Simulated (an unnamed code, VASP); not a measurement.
## Two plane-wave programs on ScAs4

```xyz
5
Lattice="5.5337 0.0000 0.0000 -2.7668 4.7923 0.0000 0.0000 0.0000 5.2040" Properties=species:S:1:pos:R:3 pbc="T T T"
Sc    0.0000    0.0000    2.6020
As    2.7668    0.0000    2.6020
As   -1.3834    2.3961    2.6020
As    1.3834    2.3961    2.6020
As    0.0000    0.0000    0.0000
```

Alike in both runs: functional PBE; k mesh 12 × 12 × 8; occupations gaussian, width 0.1 eV; no spin polarisation.

The unnamed code relaxed the structure, and its values are those at the end. VASP's run is a single point on that final structure, the one shown.

|  | VASP | unnamed code |
| --- | --- | --- |
| version | VASP 6.6.1 | unnamed code |
| potentials or method | VASP PAW PBE potentials, release 64 (Sc_sv, As) | scalar-relativistic, plane waves, PAW |
| plane-wave cutoff (eV) | 500 | 420 |
| valence electrons in the cell | 31 | 71 |

|  | VASP | unnamed code | unnamed code less VASP |
| --- | --- | --- | --- |
| gap on the k mesh at the Fermi level (eV) | none | none | - |
| pressure (GPa) | 0.1 | 0.0 | -0.11 |

A gap of «none» marks a metal or a gap that the smearing closes. VASP's potentials hold 31 valence electrons a cell and the unnamed code's 71, so a difference there can come from the potentials and not from the codes.

How long it took:

- unnamed code: 5.0 min of wall time on 1 thread of an Intel Xeon at 2.5 GHz (Skylake/Cascade Lake), started by `dft run input.yaml --threads 1 --pin off --max-ram 2560MiB --backend cpu --events-out ev --progress --plain --runs-dir out`.

Each run was timed once on a shared host, so it is rough. The unnamed code's time covers its whole relaxation, of 4 steps. The unnamed code was a development build. These times show the scale of the cost.
